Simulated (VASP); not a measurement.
Here is a VASP 6.6.1 calculation.

INCAR

```
  PREC = Accurate
  ENCUT = 520
  EDIFF = 1E-6
  ISMEAR = 0
  SIGMA = 0.02
  LREAL = Auto
  LASPH = True
  NELM = 150
  ALGO = Normal
  ISIF = 2
  LWAVE = False
  LCHARG = False
  ISPIN = 2
  MAGMOM = 0 0 0 0 0 0 0 0 0 0 0 0 0 0 0 0 0 0 0 0 0 0 0 0 0 0 0 0 0.06 0 0 0 0 0 0
  LORBIT = 11
  GGA = PE
  NBANDS = 120
  NELECT = 185.0
```

Contents of KPOINTS:

```
Automatic mesh
0
Gamma
  2 2 1
```

Contents of POSCAR:

```
Si12O23
1.0
   -2.4457500000      4.2361630000      5.3885000000
    4.8915000000      0.0000000000      5.3885000000
    4.8915000000      8.4723270000      0.0000000000
Si O
12 23
Direct
    0.0916274041      0.5780808635      0.9488277991
    0.4014685457      0.9632505783      0.0242922400
    0.0286763705     -0.0413249740      0.2603604913
    0.0938657285      0.5542218654      0.4600989166
    0.3999460995      0.9363627063      0.5324820597
    0.0006908788      0.0077491324      0.7663515968
    0.6117940515      0.0711730080      0.2009642304
    0.9130719338      0.4221773934      0.2750002989
    0.5006658731      0.4936548098      0.5193494955
    0.6030266417      0.0689835653      0.6982410916
    0.8890195305      0.4374794952      0.7883452042
    0.4911396893      0.4988564135      0.0216074309
    0.3083349888      0.4482108032      0.9894478493
    0.9142402104      0.5430464186      0.1016915952
    0.9932203187      0.1801359029      0.2820122305
    0.5693036796      1.0027729651      0.0713551090
    0.5836810127      0.3143290087      0.1476317062
    0.3172069441      0.4500093498      0.4845706121
    0.9143733490      0.5072859254      0.6092843738
    0.9119377624      0.1950749499      0.8445656067
    0.1769082662      0.0510390290      0.6121292000
    0.5735947112      0.9862651756      0.5753601469
    0.5760582505      0.3089049118      0.6529682286
    0.8403239935      0.9551075737      0.2087422488
    0.4389027793      0.0160243804      0.3507977544
    0.4252223536      0.6954115891      0.5784194589
    0.6858625956      0.5002324216      0.3686555358
    0.0726991767      0.4778670291      0.3288893875
    0.0616649131      0.7982703193      0.4142558917
    0.8199259156      0.9573109778      0.7322872658
    0.4186984481      0.0193446066      0.8520256744
    0.2382085483      0.8445050083      0.1376970886
    0.6662870013      0.5541890125      0.8710663148
    0.0638004854      0.4903433394      0.8272516800
    0.0945601039      0.8128380588      0.8857266707
```

Potentials or basis: VASP PAW PBE potentials, release 64 (Si, O).

Command:

```console
$ cat potpaw_PBE.64/Si/POTCAR potpaw_PBE.64/O/POTCAR > POTCAR
$ mpirun -np 1 vasp_std > vasp.out
```

Question: Estimate the largest force.

Answer: 2.418 eV/Å.

Question: What does it give for the net moment?

Answer: 0.00 μB per cell.

Forces in eV/Å, atoms in the order of the input:
```
Si  -0.101  0.157  0.014
Si  -1.314  0.507 -0.369
Si   0.127  0.109 -0.292
Si  -0.025 -0.042 -0.013
Si  -0.049 -0.062 -0.043
Si  -0.064  0.093  0.008
Si   0.060  0.069  0.100
Si  -0.137  0.006  0.003
Si  -0.026 -0.063  0.026
Si  -0.117 -0.104  0.069
Si  -0.056 -0.011  0.026
Si   0.239  0.052  0.306
O   -0.059  0.025  0.005
O   -0.009 -0.035  0.055
O   -0.223 -0.145  0.175
O    0.083  0.053  0.139
O   -0.117 -0.027 -0.006
O   -0.022  0.059  0.032
O   -0.050  0.052 -0.090
O   -0.102  0.036  0.008
O   -0.027  0.007 -0.030
O   -0.007  0.024  0.028
O    0.012  0.068 -0.055
O    0.114 -0.099 -0.202
O    0.003  0.043 -0.093
O   -0.042  0.019  0.019
O   -0.046  0.097 -0.155
O   -0.007  0.011 -0.017
O    0.124  0.185 -0.210
O    0.040  0.015 -0.051
O   -0.069 -0.465  0.141
O    2.336 -0.446  0.435
O   -0.383 -0.172  0.051
O   -0.067  0.002 -0.031
O   -0.017 -0.019  0.016
```

Caveat: the k points lie up to 0.71 Å⁻¹ apart; the cell carries a net charge on a neutralising background, which shifts energy and pressure.

Timing: a run of the PBE single point behind this (35 atoms in its input) took 17 min (wall time) on one MPI rank of Intel Xeon 8481C. The host was shared, so the time is rough.
